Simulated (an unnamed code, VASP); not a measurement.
## One calculation of Sn, two programs

The input INCAR:

```
SYSTEM = Sn
PREC     = Accurate       ! precision mode
ENCUT    = 520            ! plane-wave cutoff, eV
EDIFF    = 1E-6           ! SCF threshold, eV
ISMEAR   = -1             ! smearing method
SIGMA    = 0.1            ! smearing width, eV
LREAL    = .FALSE.        ! projectors in reciprocal space
LASPH    = .TRUE.         ! aspherical terms in the spheres
NELM     = 100            ! most SCF steps
ALGO     = Normal         ! electronic algorithm
ISIF     = 2              ! what is computed and relaxed
LWAVE    = .FALSE.        ! write WAVECAR
LCHARG   = .FALSE.        ! write CHGCAR
GGA      = CA             ! functional
NBANDS   = 36             ! bands
```

KPOINTS

```
regular mesh
0
G
  12 12 4
  0 0 0
```

POSCAR

```
Sn
1.0
    3.4254985720      0.0000000000      0.0000000000
   -1.7127492860      2.9665687839      0.0000000000
    0.0000000000      0.0000000000     11.3258085241
Sn
4
Direct
    1.0000000000      0.0000000000      0.0000000000
    1.0000000000      0.0000000000      0.5000000000
    0.3333333333      0.6666666667      0.2500000000
    0.6666666667      0.3333333333      0.7500000000
```

Input for the unnamed code:

```yaml
crystal:
  lattice:
    - [3.425498572, 0.0, 0.0]
    - [-1.712749286, 2.9665687839, 0.0]
    - [0.0, 0.0, 11.3258085241]
  atoms:
    - { symbol: Sn, position: [1.0, 0.0, 0.0] }
    - { symbol: Sn, position: [1.0, 0.0, 0.5] }
    - { symbol: Sn, position: [0.3333333333, 0.6666666667, 0.25] }
    - { symbol: Sn, position: [0.6666666667, 0.3333333333, 0.75] }
hamiltonian:
  xc: lda
  pseudopotentials:
    kind: paw
    paw:
      Sn: "pseudopotentials/Sn.paw"
basis:
  ecutwfc: 420
  fft_grid_basis: typed
kpoints:
  mp_grid: { grid: [12, 12, 4], shift: [0, 0, 0] }
magnetization:
  spin_polarized: false
scf:
  occupations: { method: fermi_dirac, width: 0.1 }
  lower_state_search: "off"
output:
  stress: true
```

Alike in both runs: task single point; functional LDA; k mesh 12 × 12 × 4; occupations fermi-dirac, width 0.1 eV; no spin polarisation.

```csv
,VASP,unnamed code
version,VASP 6.6.1,unnamed code
potentials or method,"VASP PAW LDA potentials, release 64 (Sn_d)","plane waves (420 eV) with PAW, scalar-relativistic"
plane-wave cutoff (eV),520,420
valence electrons in the cell,56,56
```

```csv
,VASP,unnamed code,unnamed code less VASP
pressure (GPa),-4.9,-4.9,-0.03
"traceless stress, the component that is largest in VASP (GPa)",-0.06,-0.06,-0.002
```

The unnamed code warns that its potentials were made for another functional, while VASP's fit it. LDA's correlation is that of Perdew and Zunger in VASP and of Perdew and Wang (1992) in the unnamed code.
